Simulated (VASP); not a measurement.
# CaSe (P6_3/mmc) in VASP: further runs

The runs below take CaSe through single point, with PBE, r2SCAN, LDA.

Program: VASP 6.6.1. These are calculated values, not measurements. Logs are shortened: lines on timing, memory, paths and dates and some standing lists are left out, and cuts for length are marked.

## (1) The cell of the first run

Symmetry: P6_3/mmc, No. 194, hexagonal system. The conventional cell has a = 4.150 Å, b = 4.150 Å, c = 7.199 Å, α = 90.00°, β = 90.00°, γ = 120.00°. Within 3.9 Å of Ca (site symmetry -3m) lie 6 Se at 3.00 Å and 2 Ca at 3.60 Å. Se (site symmetry -6m2) has 6 Ca at 3.00 Å within 3.9 Å.

## (2) Single point, PBE

Input file INCAR:

```
ALGO     = Normal         # electronic algorithm
EDIFF    = 1E-6           # SCF threshold, eV
ENCUT    = 520            # plane-wave cutoff, eV
GGA      = PE             # functional
ISIF     = 2              # what is computed and relaxed
ISMEAR   = -1             # smearing method
LASPH    = True           # aspherical terms in the spheres
LCHARG   = True           # write CHGCAR
LELF     = True           # ELF
LREAL    = False          # projectors in reciprocal space
LVHAR    = True         
LWAVE    = False          # write WAVECAR
NBANDS   = 24             # bands
NELM     = 100            # most SCF steps
PREC     = Accurate       # precision mode
SIGMA    = 0.02           # smearing width, eV
```

Input file KPOINTS:

```
k-points
0
Gamma
  6 6 4
```

Input file POSCAR:

```
CaSe
1.0
    4.1498069770      0.0000000000      0.0000000000
   -2.0749034885      3.5938382629      0.0000000000
    0.0000000000      0.0000000000      7.1990692080
Ca Se
2 2
Direct
    0.0000000000      0.0000000000      0.0000000000
    0.0000000000      0.0000000000      0.5000000000
    0.3333333333      0.6666666667      0.2500000000
    0.6666666667      0.3333333333      0.7500000000
```

Potentials or basis: VASP PAW PBE potentials, release 64 (Ca_sv, Se).

The run is started by

```
> cat potpaw_PBE.64/Ca_sv/POTCAR potpaw_PBE.64/Se/POTCAR > POTCAR
> mpirun -np 1 vasp_std > vasp.out
```

OUTCAR:

```text
EDIFF = 1E-6
   ENCUT = 520
   GGA = PE
   ISIF = 2
   ISMEAR = -1
   LASPH = True
   LREAL = False
   NELM = 100
   PREC = Accurate

 ion  position               nearest neighbor table
   1  0.000  0.000  0.000-
   2  0.000  0.000  0.500-
   3  0.333  0.667  0.250-
   4  0.667  0.333  0.750-

  LATTYP: Found a hexagonal cell.
 ALAT       =     4.1498069770
 C/A-ratio  =     1.7347961599

  Lattice vectors:

 A1 = (   4.1498069770,   0.0000000000,   0.0000000000)
 A2 = (  -2.0749034885,   3.5938382629,   0.0000000000)
 A3 = (   0.0000000000,   0.0000000000,   7.1990692080)

Analysis of symmetry for initial positions (statically):
=====================================================================
 Subroutine PRICEL returns:
 Original cell was already a primitive cell.

 Routine SETGRP: Setting up the symmetry group for a
 hexagonal supercell.

 Subroutine GETGRP returns: Found 24 space group operations
 (whereof 12 operations were pure point group operations)
 out of a pool of 24 trial point group operations.

The static configuration has the point symmetry D_3d.
 The point group associated with its full space group is D_6h.

Analysis of symmetry for dynamics (positions and initial velocities):
=====================================================================
 Subroutine PRICEL returns:
 Original cell was already a primitive cell.

 Routine SETGRP: Setting up the symmetry group for a
 hexagonal supercell.

 Subroutine GETGRP returns: Found 24 space group operations
 (whereof 12 operations were pure point group operations)
 out of a pool of 24 trial point group operations.

The dynamic configuration has the point symmetry D_3d.
 The point group associated with its full space group is D_6h.

 Subroutine INISYM returns: Found 24 space group operations
 (whereof 12 operations are pure point group operations),
 and found     1 'primitive' translations

----------------------------------------------------------------------------------------

                                     Primitive cell

  volume of cell :     107.3650

  direct lattice vectors                    reciprocal lattice vectors
     4.149806977  0.000000000  0.000000000     0.240975064  0.139127018  0.000000000
    -2.074903488  3.593838263  0.000000000     0.000000000  0.278254036  0.000000000
     0.000000000  0.000000000  7.199069208     0.000000000  0.000000000  0.138906846

  length of vectors
     4.149806977  4.149806977  7.199069208     0.278254036  0.278254036  0.138906846

  position of ions in fractional coordinates (direct lattice)
     0.000000000  0.000000000  0.000000000
     0.000000000  0.000000000  0.500000000
     0.333333333  0.666666667  0.250000000
     0.666666667  0.333333333  0.750000000

  ion indices of the primitive-cell ions
   primitive index   ion index
                 1           1
                 2           2
                 3           3
                 4           4

----------------------------------------------------------------------------------------

 KPOINTS: k-points

Automatic generation of k-mesh.
 Grid dimensions read from file:
 generate k-points for:    6    6    4

 Generating k-lattice:

  Cartesian coordinates                     Fractional coordinates (reciprocal lattice)
     0.040162511  0.023187836  0.000000000     0.166666667  0.000000000  0.000000000
     0.000000000  0.046375673  0.000000000     0.000000000  0.166666667  0.000000000
     0.000000000  0.000000000  0.034726712     0.000000000  0.000000000  0.250000000

  Length of vectors
     0.046375673  0.046375673  0.034726712

  Shift w.r.t. Gamma in fractional coordinates (k-lattice)
     0.000000000  0.000000000  0.000000000

 Subroutine IBZKPT returns following result:
 ===========================================

 Found     21 irreducible k-points:

 Following reciprocal coordinates:
            Coordinates               Weight
  0.000000  0.000000  0.000000      1.000000
  0.166667 -0.000000  0.000000      6.000000
  0.333333 -0.000000  0.000000      6.000000
  0.500000 -0.000000  0.000000      3.000000
  0.166667  0.166667  0.000000      6.000000
  0.333333  0.166667  0.000000     12.000000
[... 13 lines left out ...]
  0.333333  0.166667  0.500000     12.000000
  0.333333  0.333333  0.500000      2.000000
   k-points           NKPTS =     21   k-points in BZ     NKDIM =     21   number of bands    NBANDS=     24
   number of dos      NEDOS =    301   number of ions     NIONS =      4
   total plane-waves  NPLWV =  55296
   dimension x,y,z NGX =    32 NGY =   32 NGZ =   54
   dimension x,y,z NGXF=    64 NGYF=   64 NGZF=  108
   ions per type =               2   2
   NGX,Y,Z   is equivalent  to a cutoff of  12.82, 12.82, 12.47 a.u.
   NGXF,Y,Z  is equivalent  to a cutoff of  25.64, 25.64, 24.94 a.u.
 SYSTEM =  unknown system
   PREC   = accura    normal or accurate (medium, high low for compatibility)
   ISTART =      0    job   : 0-new  1-cont  2-samecut
   ICHARG =      2    charge: 1-file 2-atom 10-const
   ISPIN  =      1    spin polarized calculation?
   LNONCOLLINEAR =      F non collinear calculations
   LSORBIT =      F    spin-orbit coupling
   LASPH  =      T    aspherical Exc in radial PAW
   ENCUT  =  520.0 eV  38.22 Ry    6.18 a.u.   7.72  7.72 13.39*2*pi/ulx,y,z
   NELM   =    100;   NELMIN=  2; NELMDL= -5     # of ELM steps
   EDIFF  = 0.1E-05   stopping-criterion for ELM
   LREAL  =      F    real-space projection
   EDIFFG = 0.1E-04   stopping-criterion for IOM
   NSW    =      0    number of steps for IOM
   IBRION =     -1    ionic relax: 0-MD 1-quasi-New 2-CG
   NFREE  =      0    steps in history (QN), initial steepest desc. (CG)
   ISIF   =      2    stress and relaxation
   ISYM   =      2    0-nonsym 1-usesym 2-fastsym
   POTIM  = 0.5000    time-step for ionic-motion
   TEBEG  =    0.0;   TEEND  =   0.0 temperature during run
   PSTRESS=    0.0 pullay stress
   NELECT =      32.0000    total number of electrons
   NUPDOWN=      -1.0000    fix difference up-down
   EMIN   =  10.00;   EMAX   =-10.00  energy-range for DOS
   EFERMI =   0.00;   METHOD = LEGACY
   ISMEAR =    -1;   SIGMA  =   0.02  broadening in eV -4-tet -1-fermi 0-gaus
   EFERMI_NEDOS =   21; number of points for ismear=-14 and -15
   IALGO  =     38    algorithm
   IMIX   =      4    mixing-type and parameters
     AMIX     =   0.40;   BMIX     =  1.00
     AMIX_MAG =   1.60;   BMIX_MAG =  1.00
  volume/ion in A,a.u.               =      26.84       181.13
  Fermi-wavevector in a.u.,A,eV,Ry     =   1.093546  2.066503 16.270443  1.195844
  Thomas-Fermi vector in A             =   2.229834
   LORBIT       =      0    0 simple, 1 ext, 2 COOP (PROOUT), +10 PAW based schemes
   GGA     = PE    functional components
   LHFCALC =     F    Hartree Fock is set to
   AEXX    =    0.0000 exact exchange contribution
   IVDW    =     0    specifies the selected vdW correction
   LEPSILON=     F    determine dielectric tensor
   LRPA    =     F    only Hartree local field effects (RPA)
 non-spin polarized calculation
  energy-cutoff  :      520.00
  volume of cell :      107.37
 maximum number of plane-waves:      2913
 NGX is ok and might be reduce to    32

 number of electron      31.9999992 magnetization

 Free energy of the ion-electron system (eV)
  ---------------------------------------------------
  ext. energy  EPLUGINS =         0.00000000
  ---------------------------------------------------
  free energy    TOTEN  =       -18.69475364 eV

  energy without entropy =      -18.69475364  energy(sigma->0) =      -18.69475364

 E-fermi :   2.7549     XC(G=0):  -8.9825

 val. band max:        2.3173101414   @ k =   0.0000   0.0000   0.0000
 cond. band min:       4.5345310630   @ k =   0.5000  -0.0000   0.0000
 fundamental gap:      2.2172209216
 Fermi energy:         2.7548658595

 k-point     1 :       0.0000    0.0000    0.0000
  band No.  band energies     occupation
      1     -37.7022      2.00000
      2     -37.6875      2.00000
      3     -18.8488      2.00000
      4     -18.6967      2.00000
      5     -18.6967      2.00000
      6     -18.6755      2.00000
[... 16 lines left out ...]
     23       6.9326      0.00000
     24       7.8822      0.00000

 k-point     2 :       0.1667   -0.0000    0.0000
  band No.  band energies     occupation
      1     -37.7010      2.00000
      2     -37.6864      2.00000
      3     -18.8406      2.00000
      4     -18.7194      2.00000
      5     -18.7013      2.00000
      6     -18.6926      2.00000
[... 16 lines left out ...]
     23       7.8234      0.00000
     24       7.8635      0.00000

 k-point     3 :       0.3333   -0.0000    0.0000
  band No.  band energies     occupation
      1     -37.6985      2.00000
      2     -37.6842      2.00000
      3     -18.8244      2.00000
      4     -18.7638      2.00000
      5     -18.7264      2.00000
      6     -18.7104      2.00000
[... 16 lines left out ...]
     23       7.7898      0.00000
     24       8.1238      0.00000

 k-point     4 :       0.5000   -0.0000    0.0000
  band No.  band energies     occupation
      1     -37.6973      2.00000
      2     -37.6831      2.00000
      3     -18.8172      2.00000
      4     -18.7848      2.00000
      5     -18.7431      2.00000
      6     -18.7149      2.00000
[... 16 lines left out ...]
     23       7.7340      0.00000
     24       8.1129      0.00000

 k-point     5 :       0.1667    0.1667    0.0000
  band No.  band energies     occupation
      1     -37.6992      2.00000
      2     -37.6847      2.00000
      3     -18.8282      2.00000
      4     -18.7487      2.00000
      5     -18.7146      2.00000
      6     -18.7125      2.00000
[... 370 lines left out ...]
 k-point    19 :       0.1667    0.1667    0.5000
  band No.  band energies     occupation
      1     -37.6920      2.00000
      2     -37.6920      2.00000
      3     -18.7387      2.00000
      4     -18.7387      2.00000
      5     -18.7255      2.00000
      6     -18.7255      2.00000
[... 16 lines left out ...]
     23       7.6088      0.00000
     24       7.6088      0.00000

 k-point    20 :       0.3333    0.1667    0.5000
  band No.  band energies     occupation
      1     -37.6902      2.00000
      2     -37.6902      2.00000
      3     -18.7551      2.00000
      4     -18.7551      2.00000
      5     -18.7238      2.00000
      6     -18.7238      2.00000
[... 16 lines left out ...]
     23       7.9358      0.00000
     24       7.9358      0.00000

 k-point    21 :       0.3333    0.3333    0.5000
  band No.  band energies     occupation
      1     -37.6896      2.00000
      2     -37.6896      2.00000
      3     -18.7436      2.00000
      4     -18.7436      2.00000
      5     -18.7361      2.00000
      6     -18.7361      2.00000
[... 16 lines left out ...]
     23       7.7103      0.00000
     24       7.7103      0.00000

------------------------ aborting loop because EDIFF is reached ----------------------------------------

  FORCE on cell =-STRESS in cart. coord.  units (eV):
  Direction    XX          YY          ZZ          XY          YZ          ZX
  --------------------------------------------------------------------------------------
  -------------------------------------------------------------------------------------
  Total        0.0669663      0.0669663      0.0864464      0.0000000      0.0000000      0.0000000
  in kB        0.9993191      0.9993191      1.2900150      0.0000000      0.0000000      0.0000000
  external PRESSURE =       1.0962177 kB  Pullay stress =       0.0000000 kB

 VOLUME and BASIS-vectors are now :
 -----------------------------------------------------------------------------
  energy-cutoff  :      520.00
  volume of cell :      107.37
      direct lattice vectors                 reciprocal lattice vectors
     4.149806977  0.000000000  0.000000000     0.240975064  0.139127018  0.000000000
    -2.074903488  3.593838263  0.000000000     0.000000000  0.278254036  0.000000000
     0.000000000  0.000000000  7.199069208     0.000000000  0.000000000  0.138906846

 POSITION                                       TOTAL-FORCE (eV/Angst)
 -----------------------------------------------------------------------------------
      0.00000      0.00000      0.00000        -0.000000     -0.000000      0.000000
      0.00000      0.00000      3.59953        -0.000000     -0.000000      0.000000
     -0.00000      2.39589      1.79977        -0.000000      0.000000      0.000000
      2.07490      1.19795      5.39930         0.000000     -0.000000     -0.000000
 -----------------------------------------------------------------------------------
    total drift:                                0.000000     -0.000000      0.000000

  FREE ENERGIE OF THE ION-ELECTRON SYSTEM (eV)
  ---------------------------------------------------
  free  energy   TOTEN  =       -18.6947536358 eV

  energy  without entropy=      -18.6947536358  energy(sigma->0) =      -18.69475364
```

Run time: 1.8 min. Hardware: 1 thread of Intel Xeon 8259CL, shared host; peak memory 0.21 GiB.

Results:

| Property | Result |
| --- | --- |
| Free energy | -18.6948 eV |
| Pressure | 0.1 GPa |
| Band gap on the k mesh | 2.22 eV (least direct gap 2.44 eV) |

A k mesh can miss the band edges.

## (3) Single point, r2SCAN

This run uses another cell than the first one, of 26.47 Å³/atom.

Input file POSCAR:

```
CaSe
1.0
    4.1316821786      0.0000000000      0.0000000000
   -2.0658410893      3.5781417271      0.0000000000
    0.0000000000      0.0000000000      7.1625032202
Ca Se
2 2
Direct
    0.0000000000      0.0000000000      0.0000000000
    0.0000000000      0.0000000000      0.5000000000
    0.3333333333      0.6666666667      0.2500000000
    0.6666666667      0.3333333333      0.7500000000
```

Input file INCAR.step1:

```
SYSTEM = CaSe
ALGO = Normal ; EDIFF = 1E-4
ENCUT = 520 ; GGA = PE
ISMEAR = -1 ; LASPH = .True.
LCHARG = .False. ; LREAL = .False.
LWAVE = .True. ; NBANDS = 24
NELM = 80 ; PREC = Accurate
SIGMA = 0.02
```

Input file INCAR.step2:

```
SYSTEM = CaSe
ALGO = Normal ; EDIFF = 1E-6
ENCUT = 520 ; ISIF = 2
ISMEAR = -1 ; ISTART = 1
LASPH = .True. ; LCHARG = .False.
LMIXTAU = .True. ; LREAL = .False.
LWAVE = .False. ; METAGGA = R2SCAN
NBANDS = 24 ; NELM = 80
PREC = Accurate ; SIGMA = 0.02
```

Input file KPOINTS:

```
k-points
0
Gamma
  6 6 4
  0 0 0
```

Potentials or basis: VASP PAW PBE potentials, release 64 (Ca_sv, Se).

The run is started by

```
> cat potpaw_PBE.64/Ca_sv/POTCAR potpaw_PBE.64/Se/POTCAR > POTCAR
> cp INCAR.step1 INCAR
> mpirun -np 1 vasp_std > vasp.out
> cp INCAR.step2 INCAR
> mpirun -np 1 vasp_std > vasp.out
```

Run time: 7.7 min. Hardware: 1 thread of Intel Xeon 8259CL, shared host; peak memory 0.23 GiB.

It converged, with:

```yaml
Free_energy: -51.6510 eV
Pressure: 0.2 GPa
Band_gap_on_the_k_mesh: 2.69 eV (least direct gap 2.93 eV)
```

Stress tensor (GPa, compression positive):
```
0.19 0.00 0.00
0.00 0.19 0.00
0.00 0.00 0.29
```

Levels at points of the mesh, in eV from the valence-band top:
```csv
k point,band 14,band 15,band 16,band 17,band 18,band 19
"(0.00, 0.00, 0.00)",-0.37,0.00,0.00,2.93,3.93,4.31
"(0.50, 0.00, 0.00)",-1.72,-1.22,-0.88,2.69,4.23,5.64
"(0.00, 0.00, 0.50)",-0.60,-0.60,-0.60,4.15,4.15,4.84
"(0.50, 0.00, 0.50)",-1.41,-1.05,-1.05,3.52,3.52,5.27
```

Caveat: the PAW data sets were made with another functional, which shifts forces and pressure a little.

## (4) Single point, PBE

This run uses another cell than the first one, of 26.47 Å³/atom.

Input file INCAR:

```
SYSTEM = CaSe
  ALGO = Normal
  EDIFF = 1E-6
  ENCUT = 520
  GGA = PE
  ISIF = 2
  ISMEAR = -1
  LASPH = .TRUE.
  LCHARG = .FALSE.
  LREAL = .FALSE.
  LWAVE = .FALSE.
  NBANDS = 24
  NELM = 80
  PREC = Accurate
  SIGMA = 0.02
```

Input file KPOINTS:

```
k-points
0
G
  12 12 4
  0 0 0
```

POSCAR is that of step 3.

The run is started by

```
> cat potpaw_PBE.64/Ca_sv/POTCAR potpaw_PBE.64/Se/POTCAR > POTCAR
> mpirun -np 1 vasp_std > vasp.out
```

Wall time 3.5 min (1 thread of Intel Xeon 8259CL, shared host); peak memory 0.27 GiB.

The run converged. Its results:

- Free energy: -18.6917 eV
- Pressure: 0.8 GPa
- Band gap on the k mesh: 2.20 eV (least direct gap 2.43 eV)

Stress tensor (GPa, compression positive):
```
0.72 0.00 0.00
0.00 0.72 0.00
0.00 0.00 0.91
```

Levels at points of the mesh, in eV from the valence-band top:
```
           k point  band 12  band 13  band 14  band 15  band 16  band 17  band 18  band 19  band 20  band 21
(0.00, 0.00, 0.00)    -1.07    -1.07    -0.35     0.00     0.00     2.43     3.15     3.78     3.78     3.89
(0.50, 0.00, 0.00)    -2.21    -1.75    -1.69    -1.22    -0.87     2.20     3.69     5.06     5.07     5.24
(0.00, 0.00, 0.50)    -2.21    -0.62    -0.62    -0.62    -0.62     3.58     3.58     4.30     4.30     4.30
(0.50, 0.00, 0.50)    -2.93    -1.40    -1.40    -1.05    -1.05     3.02     3.02     4.62     4.62     5.59
```

A k mesh can miss the band edges.

## (5) Single point, LDA

This run uses another cell than the first one, of 26.47 Å³/atom.

Input file INCAR:

```
SYSTEM = CaSe
ALGO = Normal
EDIFF = 1E-6
ENCUT = 520
GGA = CA
ISIF = 2
ISMEAR = 0
LASPH = .True.
LCHARG = .False.
LREAL = .False.
LWAVE = .False.
NBANDS = 24
NELM = 80
PREC = Accurate
SIGMA = 0.01
```

Input file KPOINTS:

```
k-points
0
Gamma
  12 12 4
  0 0 0
```

POSCAR is that of step 4.

Potentials or basis: VASP PAW LDA potentials, release 64 (Ca_sv, Se).

The run is started by

```
> cat potpaw_LDA.64/Ca_sv/POTCAR potpaw_LDA.64/Se/POTCAR > POTCAR
> mpirun -np 1 vasp_std > vasp.out
```

Run time: 3.2 min. Hardware: 1 thread of Intel Xeon 8259CL, shared host; peak memory 0.24 GiB.

It converged, with:

```yaml
Free_energy: -20.7919 eV
Pressure: -3.3 GPa
Band_gap_on_the_k_mesh: 2.03 eV (least direct gap 2.26 eV)
```

Stress tensor (GPa, compression positive):
```
-3.21  0.00  0.00
 0.00 -3.21  0.00
 0.00  0.00 -3.33
```

Levels at points of the mesh, in eV from the valence-band top:
```csv
k point,band 13,band 14,band 15,band 16,band 17,band 18,band 19,band 20
"(0.00, 0.00, 0.00)",-1.09,-0.35,0.00,0.00,2.26,2.91,3.63,3.63
"(0.50, 0.00, 0.00)",-1.78,-1.71,-1.25,-0.87,2.03,3.52,4.90,4.97
"(0.00, 0.00, 0.50)",-0.64,-0.64,-0.64,-0.64,3.42,3.42,4.14,4.14
"(0.50, 0.00, 0.50)",-1.42,-1.42,-1.07,-1.07,2.86,2.86,4.45,4.45
```

Caveat: the cell stands under tension.

## (6) Summary

```tsv
level	potentials or basis	cell	k mesh	smearing	gap on the mesh (eV)	pressure (GPa)
PBE	VASP PAW PBE potentials, release 64 (Ca_sv, Se)	a = 4.150, b = 4.150, c = 7.199 Å, angles 90.0, 90.0, 120.0°, 4 atoms	6 × 6 × 4	fermi-dirac 0.02 eV	2.22	0.1
r2SCAN	VASP PAW PBE potentials, release 64 (Ca_sv, Se)	a = 4.132, b = 4.132, c = 7.163 Å, angles 90.0, 90.0, 120.0°, 4 atoms	6 × 6 × 4	fermi-dirac 0.02 eV	2.69	0.2
PBE	VASP PAW PBE potentials, release 64 (Ca_sv, Se)	a = 4.132, b = 4.132, c = 7.163 Å, angles 90.0, 90.0, 120.0°, 4 atoms	12 × 12 × 4	fermi-dirac 0.02 eV	2.20	0.8
LDA	VASP PAW LDA potentials, release 64 (Ca_sv, Se)	a = 4.132, b = 4.132, c = 7.163 Å, angles 90.0, 90.0, 120.0°, 4 atoms	12 × 12 × 4	gaussian 0.01 eV	2.03	-3.3
```

Alike in all rows: task single point; no spin polarisation; cutoff (eV) 520.

Caveats: the PAW data sets were made with another functional, which shifts forces and pressure a little (at least some runs); the cell stands under tension (at least some runs).

Total energies depend on the potentials used, so only differences within one code and one set of settings carry meaning.
